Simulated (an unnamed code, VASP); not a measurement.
## Two plane-wave programs on ZnF2

```
CELL_PARAMETERS angstrom
4.65548 0.00000 0.00000
0.00000 4.65548 0.00000
0.00000 0.00000 3.09608
ATOMIC_POSITIONS crystal
Zn 0.50000 0.50000 0.50000
Zn 0.00000 0.00000 0.00000
F 0.69760 0.69760 0.00000
F 0.80240 0.19760 0.50000
F 0.30240 0.30240 0.00000
F 0.19760 0.80240 0.50000
```

Change from the starting cell: equal strain along all axes, cell held, atoms relaxed: -1.0 %.

Alike in both runs: functional r2SCAN; k mesh 6 × 6 × 8; occupations gaussian, width 0.02 eV; no spin polarisation.

The unnamed code relaxed the structure, and its values are those at the end. VASP's run is a single point on that final structure, the one shown.

```csv
,VASP,unnamed code
version,VASP 6.6.1,unnamed code
potentials or method,"VASP PAW PBE potentials, release 64 (Zn, F)","scalar-relativistic, plane waves, PAW"
plane-wave cutoff (eV),660,500
valence electrons in the cell,52,52
```

The unnamed code gave:

```
gap on the k mesh at the Fermi level (eV) : 4.31
least direct gap on the mesh (eV)         : 4.31
pressure (GPa)                            : 3.9
rms of the force components (eV/Å)        : 0.000
```

Task: Estimate VASP's values.

Result: gap on the k mesh at the Fermi level (eV): 4.25; least direct gap on the mesh (eV): 4.25; pressure (GPa): 4.4; rms of the force components (eV/Å): 0.006.

VASP's potentials were made for PBE, not for r2SCAN. With one functional, cell and mesh, what is left measures potentials, basis and numerics. The unnamed code's warnings: stress scf threshold loose.

Run times:

- unnamed code: 20 s of wall time on 1 thread of an Intel Xeon 6975P-C (Granite Rapids), started by `dft run input.yaml --threads 1 --pin off --max-ram 2560MiB --backend cpu --events-out ev --progress --plain --runs-dir out`.

Each time is that of a single run on a host shared with other jobs, which can slow it. The unnamed code's time covers its whole relaxation, of 3 steps. The unnamed code was a development build. These times show the scale of the cost.
